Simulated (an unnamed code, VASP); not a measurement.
**One calculation of SiC, two programs**

Contents of INCAR:

```
ALGO     = Normal         # electronic algorithm
EDIFF    = 1E-6           # SCF threshold, eV
ENCUT    = 600            # plane-wave cutoff, eV
GGA      = PE             # functional
GGA_COMPAT= False        
ISIF     = 2              # what is computed and relaxed
ISMEAR   = 0              # smearing method
LASPH    = True           # aspherical terms in the spheres
LCHARG   = False          # write CHGCAR
LREAL    = False          # projectors in reciprocal space
LWAVE    = False          # write WAVECAR
NBANDS   = 26             # bands
NELM     = 120            # most SCF steps
PREC     = Accurate       # precision mode
SIGMA    = 0.05           # smearing width, eV
```

Contents of KPOINTS:

```
k-points
0
Gamma
  10 6 6
```

The input POSCAR:

```
SiC
1.0
   -3.0920366051      0.0000000000      0.0000000000
    0.0000000000      0.0000000000     -5.0738984830
    0.0000000000     -5.3555644989      0.0000000000
Si C
4 4
Direct
    0.4865328829      0.9954360994      0.1666666667
    0.0111612709      0.9954360994      0.6666666667
   -0.0111612709      0.4954360994      0.3333333333
    0.5134671171      0.4954360994      0.8333333333
    0.4899891893      0.6195639006      0.1666666667
    0.0121147600      0.6195639006      0.6666666667
   -0.0121147600      0.1195639006      0.3333333333
    0.5100108107      0.1195639006      0.8333333333
```

Input for the unnamed code:

```yaml
crystal:
  lattice:
    - [-3.0920366051, 0.0, 0.0]
    - [0.0, 0.0, -5.073898483]
    - [0.0, -5.3555644989, 0.0]
  atoms:
    - { symbol: Si, position: [0.4865328829, 0.9954360994, 0.1666666667] }
    - { symbol: Si, position: [0.0111612709, 0.9954360994, 0.6666666667] }
    - { symbol: Si, position: [-0.0111612709, 0.4954360994, 0.3333333333] }
    - { symbol: Si, position: [0.5134671171, 0.4954360994, 0.8333333333] }
    - { symbol: C, position: [0.4899891893, 0.6195639006, 0.1666666667] }
    - { symbol: C, position: [0.01211476, 0.6195639006, 0.6666666667] }
    - { symbol: C, position: [-0.01211476, 0.1195639006, 0.3333333333] }
    - { symbol: C, position: [0.5100108107, 0.1195639006, 0.8333333333] }
basis:
  ecutwfc: 520.0
kpoints:
  mp_grid: { grid: [10, 6, 6] }
hamiltonian:
  xc: pbe
  pseudopotentials: { kind: paw, paw: { folder: soft_1 } }
scf:
  occupations: { method: gaussian, width: 0.05 }
output:
  forces: true
  stress: true
  eigenvalues: true
```

Change from the starting cell: mode 4 frozen in at -0.038 Å and mode 5 at +0.038 Å (largest displacements).

Alike in both runs: task single point; functional PBE; k mesh 10 × 6 × 6; occupations gaussian, width 0.05 eV; no spin polarisation.

|  | VASP | unnamed code |
| --- | --- | --- |
| version | VASP 6.6.1 | unnamed code |
| potentials or method | VASP PAW PBE potentials, release 64 (Si, C) | scalar-relativistic, plane waves, PAW |
| plane-wave cutoff (eV) | 600 | 520 |
| valence electrons in the cell | 32 | 32 |

The unnamed code gave:

| Quantity | Value |
| --- | --- |
| gap on the k mesh at the Fermi level (eV) | 2.34 |
| least direct gap on the mesh (eV) | 2.76 |
| pressure (GPa) | -0.1 |
| traceless stress, the component that is largest in VASP (GPa) | -0.08 |
| rms of the force components (eV/Å) | 0.115 |

Which values does VASP return?

gap on the k mesh at the Fermi level (eV): 2.33; least direct gap on the mesh (eV): 2.75; pressure (GPa): -0.2; traceless stress, the component that is largest in VASP (GPa): -0.08; rms of the force components (eV/Å): 0.115.

Atom by atom the forces differ by 0.000 eV/Å (rms over components). With one functional, cell and mesh, what is left measures potentials, basis and numerics.

How long it took:

- unnamed code: 32 s of wall time on 2 threads of an Arm Neoverse N1, started by `dft run input.yaml --threads 2 --pin off --max-ram 4096MiB --backend cpu --events-out ev --progress --plain --runs-dir out`.

Each run was timed once on a host shared with other jobs, which can slow it. A run may also have computed things that aren't shown. The unnamed code was a development build.
